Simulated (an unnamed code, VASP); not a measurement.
**One calculation of Si2Ni, two programs**

Contents of INCAR:

```
SYSTEM = Si2Ni
ALGO = Normal
EDIFF = 1E-7
ENCUT = 520
GGA = PS
ISIF = 2
ISMEAR = 0
LASPH = .True.
LCHARG = .True.
LELF = .True.
LREAL = .False.
LVHAR = .True.
LWAVE = .False.
NBANDS = 37
NELM = 80
PREC = Accurate
SIGMA = 0.15
```

File KPOINTS:

```
k-points
0
Gamma
  14 14 5
  0 0 0
```

Contents of POSCAR:

```
Si2Ni
1.0
    2.6957048483     -2.6957048483      0.0000000000
    2.6957048483      0.0000000000     -2.6957048483
    6.5461102349      6.5461102349      6.5461102349
Si Ni
6 3
Direct
    0.6666666667      0.6666666667      0.3431825134
    1.0000000000      0.0000000000      0.0686474841
    0.3333333333      0.3333333333      0.6177175428
    0.6666666667      0.6666666667      0.7549850575
    1.0000000000      0.0000000000      0.4804500281
    0.3333333333      0.3333333333      0.2059149988
    0.3333333333      0.3333333333      0.4118162708
    0.6666666667      0.6666666667      0.1372812414
    1.0000000000      0.0000000000      0.6863513001
```

Input for the unnamed code:

```yaml
crystal:
  lattice:
    - [2.6957048483, -2.6957048483, 0.0]
    - [2.6957048483, 0.0, -2.6957048483]
    - [6.5461102349, 6.5461102349, 6.5461102349]
  atoms:
    - { symbol: Si, position: [0.6666666667, 0.6666666667, 0.3431825134] }
    - { symbol: Si, position: [1.0, 0.0, 0.0686474841] }
    - { symbol: Si, position: [0.3333333333, 0.3333333333, 0.6177175428] }
    - { symbol: Si, position: [0.6666666667, 0.6666666667, 0.7549850575] }
    - { symbol: Si, position: [1.0, 0.0, 0.4804500281] }
    - { symbol: Si, position: [0.3333333333, 0.3333333333, 0.2059149988] }
    - { symbol: Ni, position: [0.3333333333, 0.3333333333, 0.4118162708] }
    - { symbol: Ni, position: [0.6666666667, 0.6666666667, 0.1372812414] }
    - { symbol: Ni, position: [1.0, 0.0, 0.6863513001] }
basis:
  ecutwfc: 420
kpoints:
  mp_grid: { grid: [14, 14, 5] }
hamiltonian:
  xc: pbesol
scf:
  occupations: { method: gaussian, width: 0.15 }
output:
  forces: true
  stress: true
  eigenvalues: true
```

Alike in both runs: task single point; functional PBEsol; k mesh 14 × 14 × 5; occupations gaussian, width 0.15 eV; no spin polarisation.

```csv
,VASP,unnamed code
version,VASP 6.6.1,unnamed code
potentials or method,"VASP PAW PBE potentials, release 64 (Si, Ni)","scalar-relativistic, plane waves, PAW"
plane-wave cutoff (eV),520,420
valence electrons in the cell,54,78
```

|  | VASP | unnamed code | unnamed code less VASP |
| --- | --- | --- | --- |
| gap on the k mesh at the Fermi level (eV) | none | none | - |
| pressure (GPa) | -4.3 | -4.5 | -0.14 |
| traceless stress, the component that is largest in VASP (GPa) | 0.41 | 0.43 | +0.014 |
| rms of the force components (eV/Å) | 0.216 | 0.219 | +0.0032 |

VASP's potentials were made for PBE, not for PBEsol. Atom by atom the forces differ by 0.005 eV/Å (rms over components). A gap of «none» marks a metal or a gap that the smearing closes. The functional is the same, so the differences come from potentials, cutoffs and numerics. VASP's potentials hold 54 valence electrons a cell and the unnamed code's 78, so a difference there can come from the potentials and not from the codes.

Run times:

- unnamed code: 24 s of wall time on 2 threads of an Intel Xeon Platinum 8259CL (Skylake/Cascade Lake), started by `dft run input.yaml --threads 2 --pin off --max-ram 5120MiB --backend cpu --events-out ev --progress --plain --runs-dir out`.

Each time is that of a single run on a host shared with other jobs, which can slow it. A time includes anything else that the run computed. The unnamed code was a development build.
